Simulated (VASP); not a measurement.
# Al (C222_1) in VASP: further runs

Runs on Al. Level: PBE+D3(BJ). Tasks: single point.

All numbers are computed with VASP 6.6.1; they aren't measurements. Logs are shortened: lines on timing, memory, paths and dates and some standing lists are left out, and cuts for length are marked.

### 1 The cell of the first run

It takes space group C222_1 (No. 20, orthorhombic). Conventional cell: a = 2.777 Å, b = 4.810 Å, c = 9.241 Å, α = 90.00°, β = 90.00°, γ = 90.00°. Within 3.6 Å of Al (site symmetry 2) lie 12 Al at 2.75 to 2.87 Å. Within 3.6 Å of Al (site symmetry 2) lie 12 Al at 2.75 to 2.87 Å.

### 2 Single point, PBE+D3(BJ) (atoms displaced along a vibrational mode, the cell strained)

Input file INCAR:

```
SYSTEM = Al
PREC     = Accurate       ! precision mode
ENCUT    = 520            ! plane-wave cutoff, eV
EDIFF    = 1E-7           ! SCF threshold, eV
ISMEAR   = 0              ! smearing method
SIGMA    = 0.15           ! smearing width, eV
LREAL    = .False.        ! projectors in reciprocal space
LASPH    = .True.         ! aspherical terms in the spheres
NELM     = 80             ! most SCF steps
ALGO     = Fast           ! electronic algorithm
ISIF     = 2              ! what is computed and relaxed
LWAVE    = .False.        ! write WAVECAR
LCHARG   = .False.        ! write CHGCAR
GGA      = PE             ! functional
IVDW     = 12             ! dispersion correction
NBANDS   = 14             ! bands
```

Input file KPOINTS:

```
regular mesh
0
Gamma
  18 18 4
  0 0 0
```

Input file POSCAR:

```
Al
1.0
    2.7769904488      0.0000000000      0.0000000000
   -1.3884952244      2.4049442747      0.0000000000
    0.0000000000      0.0000000000      9.2410470711
Al
4
Direct
   -0.0431349629      0.0000000000      0.0000000000
    0.3333333333      0.6666666667      0.2500000000
    0.0431349629      0.0000000000      0.5000000000
    0.6666666667      0.3333333333      0.7500000000
```

Potentials or basis: VASP PAW PBE potentials, release 64 (Al).

Started as:

```bash
cat potpaw_PBE.64/Al/POTCAR > POTCAR
mpirun -np 1 vasp_std > vasp.out
```

OUTCAR:

```text
SYSTEM = Al
   PREC = Accurate
   ENCUT = 520
   EDIFF = 1E-7
   ISMEAR = 0
   LREAL = .False.
   LASPH = .True.
   NELM = 80
   ISIF = 2
   GGA = PE
   IVDW = 12
 IVDW          = 12

 ion  position               nearest neighbor table
   1  0.957  0.000  0.000-   4 2.75   2 2.75   2 2.81   4 2.81   2 2.87   4 2.87
   2  0.333  0.667  0.250-   3 2.75   1 2.75   1 2.81   3 2.81   1 2.87   3 2.87
   3  0.043  0.000  0.500-   2 2.75   4 2.75   4 2.81   2 2.81   4 2.87   2 2.87
   4  0.667  0.333  0.750-   1 2.75   3 2.75   3 2.81   1 2.81   3 2.87   1 2.87

  LATTYP: Found a hexagonal cell.
 ALAT       =     2.7769904488
 C/A-ratio  =     3.3277201494

  Lattice vectors:

 A1 = (   2.7769904488,   0.0000000000,   0.0000000000)
 A2 = (  -1.3884952244,   2.4049442747,   0.0000000000)
 A3 = (   0.0000000000,   0.0000000000,   9.2410470711)

Analysis of symmetry for initial positions (statically):
=====================================================================
 Subroutine PRICEL returns:
 Original cell was already a primitive cell.

 Routine SETGRP: Setting up the symmetry group for a
 hexagonal supercell.

 Subroutine GETGRP returns: Found  4 space group operations
 (whereof  2 operations were pure point group operations)
 out of a pool of 24 trial point group operations.

The static configuration has the point symmetry C_2 .
 The point group associated with its full space group is D_2 .

Analysis of symmetry for dynamics (positions and initial velocities):
=====================================================================
 Subroutine PRICEL returns:
 Original cell was already a primitive cell.

 Routine SETGRP: Setting up the symmetry group for a
 hexagonal supercell.

 Subroutine GETGRP returns: Found  4 space group operations
 (whereof  2 operations were pure point group operations)
 out of a pool of 24 trial point group operations.

The dynamic configuration has the point symmetry C_2 .
 The point group associated with its full space group is D_2 .

 Subroutine INISYM returns: Found  4 space group operations
 (whereof  2 operations are pure point group operations),
 and found     1 'primitive' translations

----------------------------------------------------------------------------------------

                                     Primitive cell

  volume of cell :      61.7164

  direct lattice vectors                    reciprocal lattice vectors
     2.776990449  0.000000000  0.000000000     0.360102067  0.207905025  0.000000000
[... 105 lines left out ...]
   ISMEAR =     0;   SIGMA  =   0.15  broadening in eV -4-tet -1-fermi 0-gaus
   EFERMI_NEDOS =   21; number of points for ismear=-14 and -15
   IALGO  =     68    algorithm
   IMIX   =      4    mixing-type and parameters
     AMIX     =   0.40;   BMIX     =  1.00
     AMIX_MAG =   1.60;   BMIX_MAG =  1.00
  volume/ion in A,a.u.               =      15.43       104.12
  Fermi-wavevector in a.u.,A,eV,Ry     =   0.948422  1.792258 12.238504  0.899505
  Thomas-Fermi vector in A             =   2.076609
   LORBIT       =      0    0 simple, 1 ext, 2 COOP (PROOUT), +10 PAW based schemes
   GGA     = PE    functional components
   LHFCALC =     F    Hartree Fock is set to
   AEXX    =    0.0000 exact exchange contribution
   IVDW    =    12    specifies the selected vdW correction
   LEPSILON=     F    determine dielectric tensor
   LRPA    =     F    only Hartree local field effects (RPA)
 non-spin polarized calculation
 RMM-DIIS sequential band-by-band and
 Gauss-broadening in eV      SIGMA  =   0.15
  energy-cutoff  :      520.00
  volume of cell :       61.72
 maximum number of plane-waves:      1678
 NGX is ok and might be reduce to    24

 number of electron      12.0000000 magnetization

 Free energy of the ion-electron system (eV)
  ---------------------------------------------------
  ext. energy  EPLUGINS =         0.00000000
  ---------------------------------------------------
  free energy    TOTEN  =       -14.84648408 eV

  energy without entropy =      -14.82803850  energy(sigma->0) =      -14.83726129

 E-fermi :   8.6856     XC(G=0): -10.4420

 val. band max:        8.6735183894   @ k =   0.3889   0.3333   0.0000
 cond. band min:       8.6915908382   @ k =  -0.1111   0.5000   0.0000
 fundamental gap:      0.0180724487
 Fermi energy:         8.6855700760

 k-point     1 :       0.0000    0.0000    0.0000
  band No.  band energies     occupation
      1      -2.8897      2.00000
      2      -1.1705      2.00000
      3      -1.1650      2.00000
      4       3.7498      2.00000
      5       4.0085      2.00000
      6      11.9300      0.00000
      7      11.9402      0.00000
      8      20.2198      0.00000
      9      20.2468      0.00000
     10      20.2906      0.00000
     11      20.3187      0.00000
     12      21.0592      0.00000
     13      21.2362      0.00000
     14      21.2931      0.00000
[... 377 lines left out ...]
      1      -2.3381      2.00000
      2      -0.6259      2.00000
      3      -0.6206      2.00000
      4       4.2602      2.00000
      5       4.5423      2.00000
      6      12.3334      0.00000
      7      12.3796      0.00000
      8      15.3201      0.00000
      9      16.4044      0.00000
     10      16.6878      0.00000
     11      16.7089      0.00000
     12      17.9878      0.00000
     13      18.1174      0.00000
     14      20.2397      0.00000

 [... further k-points ...]

------------------------ aborting loop because EDIFF is reached ----------------------------------------

 Edisp (eV)   -1.44256

 E8    (eV) :    -0.6457

  FORCE on cell =-STRESS in cart. coord.  units (eV):
  Direction    XX          YY          ZZ          XY          YZ          ZX
  --------------------------------------------------------------------------------------
  -------------------------------------------------------------------------------------
  Total       1.14402     1.13847     0.76140     0.00000     0.00000     0.00000
  in kB      29.69910    29.55513    19.76622     0.00000     0.00000     0.00000
  external pressure =       26.34 kB  Pullay stress =        0.00 kB

 VOLUME and BASIS-vectors are now :
 -----------------------------------------------------------------------------
  energy-cutoff  :      520.00
  volume of cell :       61.72
      direct lattice vectors                 reciprocal lattice vectors
     2.776990449  0.000000000  0.000000000     0.360102067  0.207905025  0.000000000
    -1.388495224  2.404944275  0.000000000     0.000000000  0.415810050  0.000000000
     0.000000000  0.000000000  9.241047071     0.000000000  0.000000000  0.108212846

 POSITION                                       TOTAL-FORCE (eV/Angst)
 -----------------------------------------------------------------------------------
      2.65721      0.00000      0.00000         0.104475      0.000000      0.000000
     -0.00000      1.60330      2.31026        -0.000000     -0.021622      0.000000
      0.11979      0.00000      4.62052        -0.104475      0.000000      0.000000
      1.38850      0.80165      6.93079         0.000000      0.021622      0.000000
 -----------------------------------------------------------------------------------
    total drift:                                0.000000      0.000000      0.000000

  FREE ENERGIE OF THE ION-ELECTRON SYSTEM (eV)
  ---------------------------------------------------
  free  energy   TOTEN  =       -16.2890483423 eV

  energy  without entropy=      -16.2706027696  energy(sigma->0) =      -16.27982556
```

It took 4.2 min on 1 thread of Intel Xeon Platinum 8259CL at 2.50GHz (Skylake/Cascade Lake), shared host; peak memory 0.32 GiB.

What came out:

- Free energy: -16.2890 eV
- Pressure: 2.6 GPa
- Largest force: 0.104 eV/Å
- Band gap on the k mesh: zero (bands 6 and 7 overlap by 5.36 eV)
- Dispersion energy per atom: -0.361 eV

Forces in eV/Å, atoms in the order of the input:
```
Al   0.104  0.000  0.000
Al   0.000 -0.022  0.000
Al  -0.104  0.000  0.000
Al   0.000  0.022  0.000
```

Levels at points of the mesh, in eV from the Fermi level:
```tsv
k point	band 2	band 3	band 4	band 5	band 6	band 7	band 8	band 9	band 10	band 11
(0.00, 0.00, 0.00)	-9.86	-9.85	-4.94	-4.68	3.24	3.25	11.53	11.56	11.61	11.63
(0.50, 0.00, 0.00)	-5.32	-4.03	-4.01	-3.32	-3.29	0.85	1.22	1.33	1.67	6.19
(0.00, 0.50, 0.00)	-5.32	-4.04	-4.02	-3.31	-3.28	0.82	1.24	1.32	1.69	6.18
(0.00, 0.00, 0.50)	-11.14	-7.73	-7.73	-1.13	-1.13	8.20	8.20	11.85	11.86	11.88
(0.50, 0.00, 0.50)	-4.98	-4.89	-4.89	-1.92	-1.92	-1.19	-1.19	4.61	4.61	4.75
(0.00, 0.50, 0.50)	-4.98	-4.89	-4.89	-1.90	-1.90	-1.21	-1.21	4.63	4.63	4.74
```

Caveat: the cell differs from its parent crystal (atoms displaced along a vibrational mode, the cell strained).

### 3 Single point, PBE+D3(BJ) (atoms displaced along a vibrational mode, the cell strained)

Input file INCAR:

```
PREC = Accurate ; ENCUT = 520
EDIFF = 1E-6 ; ISMEAR = 0
SIGMA = 0.15 ; LREAL = False
LASPH = True ; NELM = 80
ALGO = Fast ; ISIF = 2
LWAVE = False ; LCHARG = True
GGA = PE ; IVDW = 12
LELF = True ; LVHAR = True
NBANDS = 14
```

Input file KPOINTS:

```
Automatic mesh
0
Gamma
  18 18 4
```

Input file POSCAR:

```
Al
1.0
    2.7769904488      0.0000000000      0.0000000000
   -1.3884952244      2.4049442747      0.0000000000
    0.0000000000      0.0000000000      9.2410470711
Al
4
Direct
   -0.0862699258      0.0000000000      0.0000000000
    0.3333333333      0.6666666667      0.2500000000
    0.0862699258      0.0000000000      0.5000000000
    0.6666666667      0.3333333333      0.7500000000
```

Potentials or basis: VASP PAW PBE potentials, release 64 (Al).

Started as:

```bash
cat potpaw_PBE.64/Al/POTCAR > POTCAR
mpirun -np 1 vasp_std > vasp.out
```

Run time: 3.5 min. Hardware: 1 thread of Intel Xeon Platinum 8259CL at 2.50GHz (Skylake/Cascade Lake), shared host; peak memory 0.32 GiB.

It converged, with:

- Free energy: -16.2512 eV
- Pressure: 3.0 GPa
- Largest force: 0.213 eV/Å
- Band gap on the k mesh: zero (bands 6 and 7 overlap by 5.38 eV)
- Dispersion energy per atom: -0.361 eV

Forces in eV/Å, atoms in the order of the input:
```
Al   0.213  0.000  0.000
Al   0.000 -0.085  0.000
Al  -0.213  0.000  0.000
Al   0.000  0.085  0.000
```

Stress tensor (GPa, compression positive):
```
3.10 0.00 0.00
0.00 3.09 0.00
0.00 0.00 2.92
```

Levels at points of the mesh, in eV from the Fermi level:
```tsv
k point	band 4	band 5	band 6	band 7	band 8	band 9
(0.00, 0.00, 0.00)	-4.94	-4.67	3.24	3.25	11.55	11.59
(0.50, 0.00, 0.00)	-3.99	-3.35	-3.33	0.90	1.17	1.38
(0.00, 0.50, 0.00)	-4.02	-3.31	-3.28	0.81	1.24	1.32
(0.00, 0.00, 0.50)	-7.73	-1.13	-1.13	8.17	8.17	11.87
(0.50, 0.00, 0.50)	-4.88	-1.97	-1.97	-1.15	-1.15	4.56
(0.00, 0.50, 0.50)	-4.89	-1.91	-1.91	-1.21	-1.21	4.59
```

Caveat: the cell differs from its parent crystal (atoms displaced along a vibrational mode, the cell strained); the cell stands under pressure.

### 4 Single point, PBE+D3(BJ) (atoms displaced along a vibrational mode, the cell strained)

Input file INCAR:

```
ALGO = Fast
EDIFF = 1E-6
ENCUT = 520
GGA = PE
ISIF = 2
ISMEAR = 0
IVDW = 12
LASPH = T
LCHARG = F
LREAL = F
LWAVE = F
NBANDS = 14
NELM = 60
PREC = Accurate
SIGMA = 0.15
```

Input file KPOINTS:

```
k-points
0
Gamma
  18 18 4
```

Input file POSCAR:

```
Al
1.0
    2.7769904488      0.0000000000      0.0000000000
   -1.3884952244      2.4049442747      0.0000000000
    0.0000000000      0.0000000000      9.2410470711
Al
4
Direct
   -0.1725398516      0.0000000000      0.0000000000
    0.3333333333      0.6666666667      0.2500000000
    0.1725398516      0.0000000000      0.5000000000
    0.6666666667      0.3333333333      0.7500000000
```

Started as:

```bash
cat potpaw_PBE.64/Al/POTCAR > POTCAR
mpirun -np 1 vasp_std > vasp.out
```

Wall time 3 min (1 thread of Intel Xeon Platinum 8259CL at 2.50GHz (Skylake/Cascade Lake), shared host); peak memory 0.31 GiB.

It converged, with:

| Property | Result |
| --- | --- |
| Free energy | -16.0953 eV |
| Pressure | 4.5 GPa |
| Largest force | 0.439 eV/Å |
| Band gap on the k mesh | zero (bands 6 and 7 overlap by 5.40 eV) |
| Dispersion energy per atom | -0.361 eV |

Forces in eV/Å, atoms in the order of the input:
```
Al   0.439  0.000  0.000
Al   0.000 -0.317  0.000
Al  -0.439  0.000  0.000
Al   0.000  0.317  0.000
```

Stress tensor (GPa, compression positive):
```
3.27 0.00 0.00
0.00 3.60 0.00
0.00 0.00 6.67
```

Levels at points of the mesh, in eV from the Fermi level:
| k point | band 4 | band 5 | band 6 | band 7 | band 8 | band 9 |
| --- | --- | --- | --- | --- | --- | --- |
| (0.00, 0.00, 0.00) | -4.95 | -4.66 | 3.20 | 3.21 | 11.41 | 11.61 |
| (0.50, 0.00, 0.00) | -3.92 | -3.45 | -3.45 | 0.97 | 1.09 | 1.49 |
| (0.00, 0.50, 0.00) | -4.02 | -3.31 | -3.28 | 0.76 | 1.23 | 1.32 |
| (0.00, 0.00, 0.50) | -7.73 | -1.14 | -1.14 | 8.05 | 8.05 | 11.89 |
| (0.50, 0.00, 0.50) | -4.87 | -2.09 | -2.09 | -1.05 | -1.05 | 4.45 |
| (0.00, 0.50, 0.50) | -4.89 | -1.92 | -1.92 | -1.20 | -1.20 | 4.46 |

Caveat: the cell differs from its parent crystal (atoms displaced along a vibrational mode, the cell strained); the cell stands under pressure.

### 5 Single point, PBE+D3(BJ) (atoms displaced along a vibrational mode)

Input file INCAR:

```
PREC     = Accurate       # precision mode
ENCUT    = 520            # plane-wave cutoff, eV
EDIFF    = 1E-7           # SCF threshold, eV
ISMEAR   = 0              # smearing method
SIGMA    = 0.15           # smearing width, eV
LREAL    = F              # projectors in reciprocal space
LASPH    = T              # aspherical terms in the spheres
NELM     = 100            # most SCF steps
ALGO     = Fast           # electronic algorithm
ISIF     = 2              # what is computed and relaxed
LWAVE    = F              # write WAVECAR
LCHARG   = F              # write CHGCAR
GGA      = PE             # functional
IVDW     = 12             # dispersion correction
NBANDS   = 14             # bands
```

Input file KPOINTS:

```
regular mesh
0
Gamma
  18 18 4
```

Input file POSCAR:

```
Al
1.0
    2.8144222649      0.0000000000      0.0000000000
   -1.4072111325      2.4373611784      0.0000000000
    0.0000000000      0.0000000000      9.2410470711
Al
4
Direct
   -0.2156748145      0.0000000000      0.0000000000
    0.3333333333      0.6666666667      0.2500000000
    0.2156748145      0.0000000000      0.5000000000
    0.6666666667      0.3333333333      0.7500000000
```

Started as:

```bash
cat potpaw_PBE.64/Al/POTCAR > POTCAR
mpirun -np 1 vasp_std > vasp.out
```

Run time: 3.3 min. Hardware: 1 thread of Intel Xeon Platinum 8259CL at 2.50GHz (Skylake/Cascade Lake), shared host; peak memory 0.32 GiB.

Results (log left out):

```
Free energy                : -15.9990 eV
Pressure                   : 3.0 GPa
Largest force              : 0.523 eV/Å
Band gap on the k mesh     : zero (bands 6 and 7 overlap by 5.49 eV)
Dispersion energy per atom : -0.351 eV
```

Forces in eV/Å, atoms in the order of the input:
```
Al   0.523  0.000  0.000
Al   0.000 -0.459  0.000
Al  -0.523  0.000  0.000
Al   0.000  0.459  0.000
```

Stress tensor (GPa, compression positive):
```
0.26 0.00 0.00
0.00 0.83 0.00
0.00 0.00 7.87
```

Levels at points of the mesh, in eV from the Fermi level:
```csv
k point,band 2,band 3,band 4,band 5,band 6,band 7,band 8,band 9,band 10,band 11
"(0.00, 0.00, 0.00)",-9.66,-9.65,-4.78,-4.45,3.38,3.38,10.93,11.27,11.64,11.66
"(0.50, 0.00, 0.00)",-5.27,-3.84,-3.80,-3.52,-3.48,0.86,1.26,1.44,1.70,5.95
"(0.00, 0.50, 0.00)",-5.26,-3.99,-3.94,-3.33,-3.26,0.74,1.27,1.39,1.79,5.92
"(0.00, 0.00, 0.50)",-10.94,-7.54,-7.54,-0.95,-0.95,8.14,8.14,11.52,11.52,11.56
"(0.50, 0.00, 0.50)",-4.91,-4.85,-4.85,-2.09,-2.09,-1.00,-1.00,4.43,4.43,4.89
"(0.00, 0.50, 0.50)",-4.93,-4.86,-4.86,-1.89,-1.89,-1.16,-1.16,4.42,4.42,4.80
```

Caveat: the cell differs from its parent crystal (atoms displaced along a vibrational mode); the stress differs along the axes, from 0 to 8 GPa.

### 6 The runs side by side

| cell | further INCAR settings | gap on the mesh (eV) | pressure (GPa) | largest force (eV/Å) |
| --- | --- | --- | --- | --- |
| a = 2.777, b = 2.777, c = 9.241 Å, angles 90.0, 90.0, 120.0°, 4 atoms, atomic positions A | ALGO = Fast; EDIFF = 1e-07; NBANDS = 14 | none | 2.6 | 0.10 |
| a = 2.777, b = 2.777, c = 9.241 Å, angles 90.0, 90.0, 120.0°, 4 atoms, atomic positions B | ALGO = Fast; EDIFF = 1e-06; NBANDS = 14 | none | 3.0 | 0.21 |
| a = 2.777, b = 2.777, c = 9.241 Å, angles 90.0, 90.0, 120.0°, 4 atoms, atomic positions C | ALGO = Fast; EDIFF = 1e-06; NBANDS = 14 | none | 4.5 | 0.44 |
| a = 2.814, b = 2.814, c = 9.241 Å, angles 90.0, 90.0, 120.0°, 4 atoms, atomic positions D | ALGO = Fast; EDIFF = 1e-07; NBANDS = 14 | none | 3.0 | 0.52 |

Alike in all rows: task single point; level PBE+D3(BJ); potentials or basis VASP PAW PBE potentials, release 64 (Al); no spin polarisation; k mesh 18 × 18 × 4; cutoff (eV) 520; smearing gaussian 0.15 eV.

Caveats: the cell stands under pressure (at least some runs); the stress differs along the axes, from 0 to 8 GPa (at least some runs).

Total energies depend on the potentials used, so only differences within one code and one set of settings carry meaning.
